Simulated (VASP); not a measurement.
A run of VASP 6.6.1:

Contents of INCAR:

```
PREC = Accurate ; ENCUT = 520
EDIFF = 1E-6 ; ISMEAR = 0
SIGMA = 0.1 ; LREAL = False
LASPH = True ; NELM = 80
ALGO = Normal ; ISIF = 2
LWAVE = False ; LCHARG = False
LDIPOL = True ; IDIPOL = 3
DIPOL = 0.5 0.5 0.227 ; GGA = PE
IVDW = 12 ; NBANDS = 28
```

KPOINTS

```
Automatic mesh
0
Gamma
  6 6 1
```

POSCAR

```
HC4
1.0
    4.9314011428      0.0000000001      0.0000000000
   -2.4657005715      4.2707186659      0.0000000000
    0.0000000000      0.0000000000     18.0000000000
C H
8 2
Direct
    0.1666666667      0.3333333333      0.2222222222
    0.1666666667      0.8333333333      0.2222222222
    0.6666666667      0.3333333333      0.2222222222
    0.6666666667      0.8333333333      0.2222222222
    0.3333333333      0.1666666667      0.2222222222
    0.3333333333      0.6666666667      0.2222222222
    0.8333333333      0.1666666667      0.2222222222
    0.8333333333      0.6666666667      0.2222222222
    0.1840954590      0.1840961602      0.2472222222
    0.3159045410      0.3159038398      0.2472222222
```

Potentials or basis: VASP PAW PBE potentials, release 64 (C, H).

Run with:

```sh
$ cat potpaw_PBE.64/C/POTCAR potpaw_PBE.64/H/POTCAR > POTCAR
$ mpirun -np 1 vasp_std > vasp.out
```

Hardware: 1 thread of Intel(R) Xeon(R) 6975P-C (Granite Rapids), on a shared host.

Question: How long does it take, and how much memory?

Answer: Run time: 6.4 min on 1 thread of Intel(R) Xeon(R) 6975P-C (Granite Rapids) (shared host), peak memory 0.53 GiB. Counts: scf iterations 23, k points 13.
